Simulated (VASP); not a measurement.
A run of VASP 6.6.1 is set up as follows.

The input INCAR:

```
  PREC = Accurate
  ENCUT = 600
  EDIFF = 1E-6
  ISMEAR = 1
  SIGMA = 0.1
  LREAL = False
  LASPH = True
  NELM = 200
  ALGO = Normal
  ISIF = 2
  LWAVE = False
  LCHARG = False
  ISPIN = 2
  MAGMOM = -2.71
  LORBIT = 11
  LMAXMIX = 6
  GGA = LIBXC
  LIBXC1 = GGA_X_PBE_SOL
  LIBXC2 = GGA_C_PBE
  NBANDS = 21
  GGA_COMPAT = False
```

Contents of KPOINTS:

```
regular mesh
0
Gamma
  9 9 9
```

POSCAR

```
Er
1.0
   -1.9779384575      1.9779384575      1.9779384575
    1.9779384575     -1.9779384575      1.9779384575
    1.9779384575      1.9779384575     -1.9779384575
Er
1
Direct
    0.0000000000      0.0000000000      0.0000000000
```

Potentials or basis: VASP PAW PBE potentials, release 64 (Er).

The run is started by

```bash
$ cat potpaw_PBE.64/Er/POTCAR > POTCAR
$ mpirun -np 1 vasp_std > vasp.out
```

Problem. Predict the site moments.

Solution. Er -2.37 μB.

Problem. Predict the net moment.

Solution. -2.26 μB per cell.

Problem. Predict the pressure.

Solution. -0.1 GPa.

Caveat: the magnetic or orbital state may not be the lowest; the PAW data sets were made with another functional, which shifts forces and pressure a little. The state reached can hang on the start; a lower one may exist.

The VASP run behind this took 98 s of wall time on one MPI rank of Intel Xeon 6975P-C (Granite Rapids). The host was shared with other jobs, which can slow a run.
